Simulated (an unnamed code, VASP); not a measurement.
ZnS in VASP and in the unnamed code

```
Zn S
1.0
     3.78224    0.00000    0.00000
    -1.89112    3.27551    0.00000
     0.00000    0.00000    6.20818
Zn S
2 2
Direct
  0.33333 0.66667 0.95323
  0.66667 0.33333 0.45323
  0.33333 0.66667 0.42177
  0.66667 0.33333 0.92177
```

Change from the starting cell: polar distortion scaled by 0.25.

Alike in both runs: task single point; functional LDA; k mesh 9 × 9 × 6; no spin polarisation.

```csv
,VASP,unnamed code
version,VASP 6.6.1,unnamed code
potentials or method,"VASP PAW LDA potentials, release 64 (Zn, S), cutoff 520 eV","scalar-relativistic, plane waves, PAW"
occupations,"gaussian, width 0.01 eV",fixed
valence electrons in the cell,36,36
```

VASP gave:

| Quantity | Value |
| --- | --- |
| gap on the k mesh at the Fermi level (eV) | 2.43 |
| least direct gap on the mesh (eV) | 2.44 |
| pressure (GPa) | 2.7 |
| traceless stress, the component that is largest in VASP (GPa) | -5.18 |
| rms of the force components (eV/Å) | 0.294 |

Which values does the unnamed code return?

gap on the k mesh at the Fermi level (eV): 2.40; least direct gap on the mesh (eV): 2.41; pressure (GPa): 2.4; traceless stress, the component that is largest in VASP (GPa): -4.95; rms of the force components (eV/Å): 0.290.

LDA's correlation is that of Perdew and Zunger in VASP and of Perdew and Wang (1992) in the unnamed code. Atom by atom the forces differ by 0.004 eV/Å (rms over components).

How long it took:

|  | VASP | unnamed code |
| --- | --- | --- |
| wall time | not given | 17 s |
| run on | 1 core | 4 threads |
| processor | Intel Xeon Platinum 8488C (Sapphire Rapids) | AMD EPYC (Zen 3) |
| launch command | `mpirun -np 1 vasp_std > vasp.out` | `dft run input.yaml --threads 4 --pin off --max-ram 10240MiB --backend cpu --events-out ev --progress --plain --runs-dir out` |

Each run was timed once on a shared host, so it is rough. A run may also have computed things that aren't shown. The unnamed code was a development build. These times show the scale of the cost.
